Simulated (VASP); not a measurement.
A run of VASP 6.6.1 is set up as follows.

INCAR

```
  PREC = Accurate
  ENCUT = 500
  EDIFF = 1E-6
  ISMEAR = 0
  SIGMA = 0.05
  LREAL = False
  LASPH = True
  NELM = 120
  ALGO = Normal
  ISIF = 2
  LWAVE = False
  LCHARG = True
  GGA = PS
  LELF = True
  LVHAR = True
  NBANDS = 15
  GGA_COMPAT = False
```

File KPOINTS:

```
Automatic mesh
0
Gamma
  4 4 4
```

The input POSCAR:

```
FrBr
1.0
    0.0000000000      3.6907122707      3.6907122707
    3.6907122707      0.0000000000      3.6907122707
    3.6907122707      3.6907122707      0.0000000000
Fr Br
1 1
Direct
    0.5000000000      0.5000000000      0.5000000000
    0.0000000000      0.0000000000      0.0000000000
```

Potentials or basis: VASP PAW PBE potentials, release 64 (Fr_sv, Br).

The run is started by

```console
$ cat potpaw_PBE.64/Fr_sv/POTCAR potpaw_PBE.64/Br/POTCAR > POTCAR
$ mpirun -np 1 vasp_std > vasp.out
```

Question: Estimate the band gap on the k mesh.

Answer: 3.78 eV (least direct gap 3.85 eV).

Question: What does it give for the pressure?

Answer: -0.2 GPa.

Caveat: the PAW data sets were made with another functional, which shifts forces and pressure a little; spin-orbit coupling is left out, which moves the levels of the heavy elements. A k mesh can miss the band edges.

Timing: the PBEsol single point behind this (2 atoms in its input) took 9.9 s (wall time) on one MPI rank of Intel Xeon 6975P-C (Granite Rapids). The host was shared with other jobs, which can slow a run.
